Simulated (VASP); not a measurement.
# TiO2 in VASP: a series of runs

TiO2 is run at these levels: PBE+D3(BJ); tasks: single point.

Program: VASP 6.6.1. These are calculated values, not measurements. Logs are shortened: lines on timing, memory, paths and dates and some standing lists are left out, and cuts for length are marked.

### Step 1. The cell of the first run

The cell holds a slab with vacuum, 3 atoms: a = 2.878 Å, b = 2.878 Å, c = 32.000 Å, α = 90.00°, β = 90.00°, γ = 120.00°.

### Step 2. Single point, PBE+D3(BJ)

Input file INCAR:

```
ALGO = Normal
DIPOL = 0.5 0.5 0.500
EDIFF = 1E-6
ENCUT = 520
GGA = PE
GGA_COMPAT = F
IDIPOL = 3
ISIF = 2
ISMEAR = 0
IVDW = 12
LASPH = T
LCHARG = T
LDIPOL = T
LELF = T
LREAL = F
LVACPOTAV = T
LVHAR = T
LWAVE = F
NBANDS = 19
NELM = 120
NELMDL = -8
PREC = Accurate
SIGMA = 0.02
```

Input file KPOINTS:

```
k-points
0
Gamma
  9 9 1
```

Input file POSCAR:

```
TiO2
1.0
    2.8780000000      0.0000000000      0.0000000000
   -1.4390000000      2.4924211121      0.0000000000
    0.0000000000      0.0000000000     32.0000000000
Ti O
1 2
Direct
    0.0000000000      0.0000000000      0.5000000000
    0.3333333333      0.6666666667      0.5302812500
    0.6666666667      0.3333333333      0.4697187500
```

Potentials or basis: VASP PAW PBE potentials, release 64 (Ti_sv, O).

Run with:

```
cat potpaw_PBE.64/Ti_sv/POTCAR potpaw_PBE.64/O/POTCAR > POTCAR
mpirun -np 1 vasp_std > vasp.out
```

OUTCAR:

```text
EDIFF = 1E-6
   ENCUT = 520
   GGA = PE
   ISIF = 2
   ISMEAR = 0
   IVDW = 12
   LASPH = T
   LREAL = F
   NELM = 120
   NELMDL = -8
   PREC = Accurate
 IVDW          = 12

 ion  position               nearest neighbor table
   1  0.000  0.000  0.500-   2 1.92   3 1.92   3 1.92   2 1.92   3 1.92   2 1.92
   2  0.333  0.667  0.530-   1 1.92   1 1.92   1 1.92
   3  0.667  0.333  0.470-   1 1.92   1 1.92   1 1.92

  LATTYP: Found a hexagonal cell.
 ALAT       =     2.8780000000
 C/A-ratio  =    11.1188325226

  Lattice vectors:

 A1 = (   2.8780000000,   0.0000000000,   0.0000000000)
 A2 = (  -1.4390000000,   2.4924211121,   0.0000000000)
 A3 = (   0.0000000000,   0.0000000000,  32.0000000000)

Analysis of symmetry for initial positions (statically):
=====================================================================
 Subroutine PRICEL returns:
 Original cell was already a primitive cell.

 Routine SETGRP: Setting up the symmetry group for a
 hexagonal supercell.

 Subroutine GETGRP returns: Found 12 space group operations
 (whereof 12 operations were pure point group operations)
 out of a pool of 24 trial point group operations.

The static configuration has the point symmetry D_3d.

Analysis of symmetry for dynamics (positions and initial velocities):
=====================================================================
 Subroutine PRICEL returns:
 Original cell was already a primitive cell.

 Routine SETGRP: Setting up the symmetry group for a
 hexagonal supercell.

 Subroutine GETGRP returns: Found 12 space group operations
 (whereof 12 operations were pure point group operations)
 out of a pool of 24 trial point group operations.

The dynamic configuration has the point symmetry D_3d.

 Subroutine INISYM returns: Found 12 space group operations
 (whereof 12 operations are pure point group operations),
 and found     1 'primitive' translations

----------------------------------------------------------------------------------------

                                     Primitive cell

  volume of cell :     229.5420

  direct lattice vectors                    reciprocal lattice vectors
     2.878000000  0.000000000  0.000000000     0.347463516  0.200608155  0.000000000
    -1.439000000  2.492421112  0.000000000     0.000000000  0.401216309  0.000000000
     0.000000000  0.000000000 32.000000000     0.000000000  0.000000000  0.031250000

  length of vectors
     2.878000000  2.878000000 32.000000000     0.401216309  0.401216309  0.031250000

  position of ions in fractional coordinates (direct lattice)
     0.000000000  0.000000000  0.500000000
     0.333333333  0.666666667  0.530281250
     0.666666667  0.333333333  0.469718750

  ion indices of the primitive-cell ions
   primitive index   ion index
                 1           1
                 2           2
                 3           3

----------------------------------------------------------------------------------------

 KPOINTS: k-points

Automatic generation of k-mesh.
 Grid dimensions read from file:
 generate k-points for:    9    9    1

 Generating k-lattice:

  Cartesian coordinates                     Fractional coordinates (reciprocal lattice)
     0.038607057  0.022289795  0.000000000     0.111111111  0.000000000  0.000000000
     0.000000000  0.044579590  0.000000000     0.000000000  0.111111111  0.000000000
     0.000000000  0.000000000  0.031250000     0.000000000  0.000000000  1.000000000

  Length of vectors
     0.044579590  0.044579590  0.031250000

  Shift w.r.t. Gamma in fractional coordinates (k-lattice)
     0.000000000  0.000000000  0.000000000

 Subroutine IBZKPT returns following result:
 ===========================================

 Found     12 irreducible k-points:

 Following reciprocal coordinates:
            Coordinates               Weight
  0.000000  0.000000  0.000000      1.000000
  0.111111  0.000000  0.000000      6.000000
  0.222222  0.000000  0.000000      6.000000
  0.333333  0.000000  0.000000      6.000000
  0.444444  0.000000  0.000000      6.000000
  0.111111  0.111111  0.000000      6.000000
  0.222222  0.111111  0.000000     12.000000
  0.333333  0.111111  0.000000     12.000000
  0.444444  0.111111  0.000000      6.000000
  0.222222  0.222222  0.000000      6.000000
  0.333333  0.222222  0.000000     12.000000
  0.333333  0.333333  0.000000      2.000000
   k-points           NKPTS =     12   k-points in BZ     NKDIM =     12   number of bands    NBANDS=     19
   number of dos      NEDOS =    301   number of ions     NIONS =      3
   total plane-waves  NPLWV = 138240
   dimension x,y,z NGX =    24 NGY =   24 NGZ =  240
   dimension x,y,z NGXF=    48 NGYF=   48 NGZF=  480
   ions per type =               1   2
   NGX,Y,Z   is equivalent  to a cutoff of  13.86, 13.86, 12.47 a.u.
   NGXF,Y,Z  is equivalent  to a cutoff of  27.73, 27.73, 24.94 a.u.
 SYSTEM =  unknown system
   PREC   = accura    normal or accurate (medium, high low for compatibility)
   ISTART =      0    job   : 0-new  1-cont  2-samecut
   ICHARG =      2    charge: 1-file 2-atom 10-const
   ISPIN  =      1    spin polarized calculation?
   LNONCOLLINEAR =      F non collinear calculations
   LSORBIT =      F    spin-orbit coupling
   LASPH  =      T    aspherical Exc in radial PAW
   ENCUT  =  520.0 eV  38.22 Ry    6.18 a.u.   5.35  5.35 59.50*2*pi/ulx,y,z
   NELM   =    120;   NELMIN=  2; NELMDL= -8     # of ELM steps
   EDIFF  = 0.1E-05   stopping-criterion for ELM
   LREAL  =      F    real-space projection
   EDIFFG = 0.1E-04   stopping-criterion for IOM
   NSW    =      0    number of steps for IOM
   IBRION =     -1    ionic relax: 0-MD 1-quasi-New 2-CG
   NFREE  =      0    steps in history (QN), initial steepest desc. (CG)
   ISIF   =      2    stress and relaxation
   ISYM   =      2    0-nonsym 1-usesym 2-fastsym
   POTIM  = 0.5000    time-step for ionic-motion
   TEBEG  =    0.0;   TEEND  =   0.0 temperature during run
   PSTRESS=    0.0 pullay stress
   NELECT =      24.0000    total number of electrons
   NUPDOWN=      -1.0000    fix difference up-down
   EMIN   =  10.00;   EMAX   =-10.00  energy-range for DOS
   EFERMI =   0.00;   METHOD = LEGACY
   ISMEAR =     0;   SIGMA  =   0.02  broadening in eV -4-tet -1-fermi 0-gaus
   EFERMI_NEDOS =   21; number of points for ismear=-14 and -15
   IALGO  =     38    algorithm
   IMIX   =      4    mixing-type and parameters
     AMIX     =   0.40;   BMIX     =  1.00
     AMIX_MAG =   1.60;   BMIX_MAG =  1.00
  volume/ion in A,a.u.               =      76.51       516.34
  Fermi-wavevector in a.u.,A,eV,Ry     =   0.771243  1.457438  8.092958  0.594816
  Thomas-Fermi vector in A             =   1.872619
   LORBIT       =      0    0 simple, 1 ext, 2 COOP (PROOUT), +10 PAW based schemes
   GGA     = PE    functional components
   LHFCALC =     F    Hartree Fock is set to
   AEXX    =    0.0000 exact exchange contribution
   IVDW    =    12    specifies the selected vdW correction
   LEPSILON=     F    determine dielectric tensor
   LRPA    =     F    only Hartree local field effects (RPA)
 non-spin polarized calculation
 Gauss-broadening in eV      SIGMA  =   0.02
  energy-cutoff  :      520.00
  volume of cell :      229.54
 maximum number of plane-waves:      6275
 NGX is ok and might be reduce to    24
   NGX = 11   NGY = 11   NGZ =119

 number of electron      24.0000004 magnetization

 dipolmoment           0.000000      0.000000     -0.000000 electrons x Angstroem

 Free energy of the ion-electron system (eV)
  ---------------------------------------------------
  ext. energy  EPLUGINS =         0.00000000
  ---------------------------------------------------
  free energy    TOTEN  =       -26.29241584 eV

  energy without entropy =      -26.29241584  energy(sigma->0) =      -26.29241584

 E-fermi :  -6.6784     XC(G=0):  -1.8477

 val. band max:       -6.7976973045   @ k =   0.2222   0.1111   0.0000
 cond. band min:      -3.7248366274   @ k =   0.0000   0.0000   0.0000
 fundamental gap:      3.0728606771
 Fermi energy:        -6.6784153640

 k-point     1 :       0.0000    0.0000    0.0000
  band No.  band energies     occupation
      1     -62.7435      2.00000
      2     -39.0522      2.00000
      3     -38.6777      2.00000
      4     -38.6777      2.00000
      5     -24.4208      2.00000
      6     -22.4505      2.00000
[... 11 lines left out ...]
     18       0.9795      0.00000
     19       1.3310      0.00000

 k-point     2 :       0.1111    0.0000    0.0000
  band No.  band energies     occupation
      1     -62.7302      2.00000
      2     -39.0290      2.00000
      3     -38.7829      2.00000
      4     -38.6969      2.00000
      5     -24.2263      2.00000
      6     -22.5532      2.00000
[... 11 lines left out ...]
     18       1.3317      0.00000
     19       1.6901      0.00000

 k-point     3 :       0.2222    0.0000    0.0000
  band No.  band energies     occupation
      1     -62.6963      2.00000
      2     -39.0471      2.00000
      3     -38.9637      2.00000
      4     -38.7453      2.00000
      5     -23.7555      2.00000
      6     -22.7814      2.00000
[... 11 lines left out ...]
     18       2.2725      0.00000
     19       2.5506      0.00000

 k-point     4 :       0.3333    0.0000    0.0000
  band No.  band energies     occupation
      1     -62.6575      2.00000
      2     -39.3259      2.00000
      3     -38.8969      2.00000
      4     -38.7997      2.00000
      5     -23.4420      2.00000
      6     -22.7928      2.00000
[... 11 lines left out ...]
     18       3.6642      0.00000
     19       3.8892      0.00000

 k-point     5 :       0.4444    0.0000    0.0000
  band No.  band energies     occupation
      1     -62.6320      2.00000
      2     -39.5030      2.00000
      3     -38.8509      2.00000
      4     -38.8349      2.00000
      5     -23.5154      2.00000
      6     -22.5006      2.00000
[... 11 lines left out ...]
     18       5.3430      0.00000
     19       5.6778      0.00000

 k-point     6 :       0.1111    0.1111    0.0000
  band No.  band energies     occupation
      1     -62.7066      2.00000
      2     -38.9883      2.00000
      3     -38.9549      2.00000
      4     -38.7398      2.00000
      5     -23.8870      2.00000
      6     -22.7252      2.00000
[... 11 lines left out ...]
     18       2.0044      0.00000
     19       2.2697      0.00000

 k-point     7 :       0.2222    0.1111    0.0000
  band No.  band energies     occupation
      1     -62.6702      2.00000
      2     -39.2026      2.00000
      3     -38.9257      2.00000
      4     -38.8112      2.00000
      5     -23.4175      2.00000
      6     -22.9203      2.00000
[... 11 lines left out ...]
     18       3.1840      0.00000
     19       3.3484      0.00000

 k-point     8 :       0.3333    0.1111    0.0000
  band No.  band energies     occupation
      1     -62.6380      2.00000
      2     -39.4113      2.00000
      3     -38.8895      2.00000
      4     -38.8549      2.00000
      5     -23.3659      2.00000
      6     -22.7064      2.00000
[... 11 lines left out ...]
     18       4.7505      0.00000
     19       4.9230      0.00000

 k-point     9 :       0.4444    0.1111    0.0000
  band No.  band energies     occupation
      1     -62.6252      2.00000
      2     -39.4919      2.00000
      3     -38.9075      2.00000
      4     -38.8397      2.00000
      5     -23.4336      2.00000
      6     -22.5259      2.00000
[... 11 lines left out ...]
     18       6.3235      0.00000
     19       6.6819      0.00000

 k-point    10 :       0.2222    0.2222    0.0000
  band No.  band energies     occupation
      1     -62.6404      2.00000
      2     -39.3299      2.00000
      3     -38.9557      2.00000
      4     -38.8601      2.00000
      5     -23.0842      2.00000
      6     -23.0115      2.00000
[... 11 lines left out ...]
     18       4.6030      0.00000
     19       4.6231      0.00000

 k-point    11 :       0.3333    0.2222    0.0000
  band No.  band energies     occupation
      1     -62.6208      2.00000
      2     -39.3878      2.00000
      3     -39.0578      2.00000
      4     -38.8331      2.00000
      5     -23.1740      2.00000
      6     -22.7543      2.00000
[... 11 lines left out ...]
     18       6.2802      0.00000
     19       6.4786      0.00000

 k-point    12 :       0.3333    0.3333    0.0000
  band No.  band energies     occupation
      1     -62.6140      2.00000
      2     -39.2530      2.00000
      3     -39.2530      2.00000
      4     -38.8227      2.00000
      5     -22.9360      2.00000
      6     -22.9360      2.00000
[... 11 lines left out ...]
     18       7.6899      0.00000
     19       8.0905      0.00000

------------------------ aborting loop because EDIFF is reached ----------------------------------------

 vacuum level on the upper side and lower side of the slab       (xc-potential included)        -0.131        -0.131

 Edisp (eV)   -0.43575

 E8    (eV) :    -0.1819

  FORCE on cell =-STRESS in cart. coord.  units (eV):
  Direction    XX          YY          ZZ          XY          YZ          ZX
  --------------------------------------------------------------------------------------
  -------------------------------------------------------------------------------------
  Total       4.88910     4.88910     1.91969     0.00000     0.00000     0.00000
  in kB      34.12537    34.12537    13.39923     0.00000     0.00000     0.00000
  external pressure =       27.22 kB  Pullay stress =        0.00 kB

 VOLUME and BASIS-vectors are now :
 -----------------------------------------------------------------------------
  energy-cutoff  :      520.00
  volume of cell :      229.54
      direct lattice vectors                 reciprocal lattice vectors
     2.878000000  0.000000000  0.000000000     0.347463516  0.200608155  0.000000000
    -1.439000000  2.492421112  0.000000000     0.000000000  0.401216309  0.000000000
     0.000000000  0.000000000 32.000000000     0.000000000  0.000000000  0.031250000

 POSITION                                       TOTAL-FORCE (eV/Angst)
 -----------------------------------------------------------------------------------
      0.00000      0.00000     16.00000         0.000000      0.000000      0.000000
     -0.00000      1.66161     16.96900        -0.000000      0.000000      1.016244
      1.43900      0.83081     15.03100        -0.000000      0.000000     -1.016244
 -----------------------------------------------------------------------------------
    total drift:                                0.000000      0.000000      0.000000

  FREE ENERGIE OF THE ION-ELECTRON SYSTEM (eV)
  ---------------------------------------------------
  free  energy   TOTEN  =       -26.7281648265 eV

  energy  without entropy=      -26.7281648265  energy(sigma->0) =      -26.72816483

 vacuum level on the upper side and lower side of the slab         1.669         1.669
```

Wall time 74 s (1 thread of Intel Xeon 6975P-C (Granite Rapids), shared host); peak memory 0.38 GiB.

What came out:

| Property | Result |
| --- | --- |
| Free energy | -26.7282 eV |
| Largest force | 1.016 eV/Å |
| Band gap on the k mesh | 3.07 eV (least direct gap 3.11 eV) |
| Dispersion energy per atom | -0.145 eV |
| Ionisation potential of the upper face | 8.47 eV |

Forces on the atoms (eV/Å):
```
Ti   0.000  0.000  0.000
O    0.000  0.000  1.016
O    0.000  0.000 -1.016
```

Levels at points of the mesh, in eV from the valence-band top:
```tsv
k point	band 8	band 9	band 10	band 11	band 12	band 13	band 14	band 15	band 16	band 17
(0.00, 0.00, 0.00)	-3.72	-3.72	-0.72	-0.04	-0.04	3.07	3.07	4.94	7.61	7.61
```

(Continued in part 2 of 3.)
